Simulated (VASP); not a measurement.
Write the native input for VASP 6.6.1 that does the following.

```
Task                   : single point
Functional             : PBE
Potentials or basis    : VASP PAW PBE potentials, release 64 (Li_sv, Cr_pv)
Cutoff                 : 520 eV
k mesh                 : 14 × 14 × 14
Occupations            : gaussian, width 0.1 eV
Spin                   : no spin polarisation
Dipole correction      : no
Further INCAR settings : ALGO = Fast; EDIFF = 1e-07; NBANDS = 28
```

The structure of LiCr3 lies in POSCAR:

```
LiCr3
1.0
    3.5767435929      0.0000000000      0.0000000000
    0.0000000000      3.5767435929      0.0000000000
    0.0000000000      0.0000000000      3.5767435929
Li Cr
1 3
Direct
    0.0000000000      0.0000000000      0.0000000000
    0.0000000000      0.5000000000      0.5000000000
    0.5000000000      0.0000000000      0.5000000000
    0.5000000000      0.5000000000      0.0000000000
```

One way to write it, as run:

INCAR

```
PREC     = Accurate       # precision mode
ENCUT    = 520            # plane-wave cutoff, eV
EDIFF    = 1E-7           # SCF threshold, eV
ISMEAR   = 0              # smearing method
SIGMA    = 0.1            # smearing width, eV
LREAL    = False          # projectors in reciprocal space
LASPH    = True           # aspherical terms in the spheres
NELM     = 60             # most SCF steps
ALGO     = Fast           # electronic algorithm
ISIF     = 2              # what is computed and relaxed
LWAVE    = False          # write WAVECAR
LCHARG   = False          # write CHGCAR
GGA      = PE             # functional
NBANDS   = 28             # bands
```

KPOINTS

```
Automatic mesh
0
Gamma
  14 14 14
```

Potentials or basis: VASP PAW PBE potentials, release 64 (Li_sv, Cr_pv).

Launch:

```console
$ cat potpaw_PBE.64/Li_sv/POTCAR potpaw_PBE.64/Cr_pv/POTCAR > POTCAR
$ mpirun -np 1 vasp_std > vasp.out
```

It gave:

```yaml
Band_gap_on_the_k_mesh: zero (an odd number of electrons rules out a gap without spin polarisation)
```

Caveat: the run has no spin polarisation.

It took 3.9 min on 1 thread of Oxide Virtual Turin-like Processor (shared host), peak memory 0.21 GiB.
